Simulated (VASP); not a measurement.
**MnO: single point with r2SCAN+U**

Crystal: MnO.

```
Mn O
1.0
     3.47645    0.00000    0.00000
    -1.73823    3.01070    0.00000
     0.00000    0.00000    5.46605
Mn O
2 2
Cartesian
  0.0000 2.0071 -0.0013
  1.7382 1.0036 2.7317
  0.0000 2.0071 2.1136
  1.7382 1.0036 4.8466
```

- Program: VASP 6.6.1
- Task: single point
- Functional: r2SCAN
- Potentials or basis: VASP PAW PBE potentials, release 64 (Mn_pv, O)
- Cutoff: 520 eV
- k mesh: 8 × 8 × 4
- Occupations: gaussian, width 0.05 eV
- Spin: collinear spin, ferromagnetic start
- Starting moments: [4.57, 4.57, 0.16, 0.16] μB
- Hubbard terms: Mn d U = 1.9 eV

* Pressure: -4.0 GPa
* Band gap on the k mesh: zero (filled and empty bands touch)
* Net moment: 10.00 μB per cell
* Site moments: Mn +4.58; O +0.13 μB
* Valence electrons inside the program's atomic spheres: Mn 11.34; O 5.02

Stress tensor (GPa, compression positive):
```
-3.95  0.00  0.00
 0.00 -3.95  0.00
 0.00  0.00 -4.12
```

Levels at points of the mesh, in eV from the Fermi level:
Spin up:
```tsv
k point	band 22	band 23	band 24	band 25	band 26	band 27
(0.00, 0.00, 0.00)	-0.50	-0.30	0.00	0.00	4.57	6.43
(0.50, 0.00, 0.00)	-2.15	-1.02	-0.97	4.82	5.22	6.72
(0.00, 0.00, 0.50)	-0.38	-0.38	-0.38	2.05	2.05	9.32
(0.50, 0.00, 0.50)	-1.47	-1.26	-1.26	4.74	4.74	7.06
```
Spin down:
| k point | band 11 | band 12 | band 13 | band 14 | band 15 | band 16 | band 17 | band 18 |
| --- | --- | --- | --- | --- | --- | --- | --- | --- |
| (0.00, 0.00, 0.00) | -3.77 | -3.75 | -3.75 | -3.50 | 0.99 | 3.71 | 3.71 | 3.96 |
| (0.50, 0.00, 0.00) | -4.19 | -3.76 | -3.62 | -3.60 | 2.53 | 3.21 | 3.43 | 4.07 |
| (0.00, 0.00, 0.50) | -3.77 | -3.77 | -3.77 | -3.77 | 3.04 | 3.04 | 4.23 | 4.23 |
| (0.50, 0.00, 0.50) | -3.69 | -3.69 | -3.68 | -3.68 | 3.13 | 3.13 | 4.13 | 4.13 |

Eigenvalues of the final occupation matrices:
```csv
site,spin,trace,eigenvalues
site 1 d,1,4.73,0.94 0.94 0.95 0.95 0.95
site 1 d,2,0.21,0.02 0.02 0.06 0.06 0.06
site 2 d,1,4.73,0.94 0.94 0.95 0.95 0.95
site 2 d,2,0.21,0.02 0.02 0.06 0.06 0.06
```

Wall time 3 min on 1 thread of Intel(R) Xeon(R) 6975P-C (Granite Rapids) (shared host), peak memory 0.26 GiB.

Caveat: the cell stands under tension; the PAW data sets were made with another functional, which shifts forces and pressure a little; the run started ferromagnetic, and an antiferromagnetic order may lie lower in energy. The state reached can hang on the start; a lower one may exist.
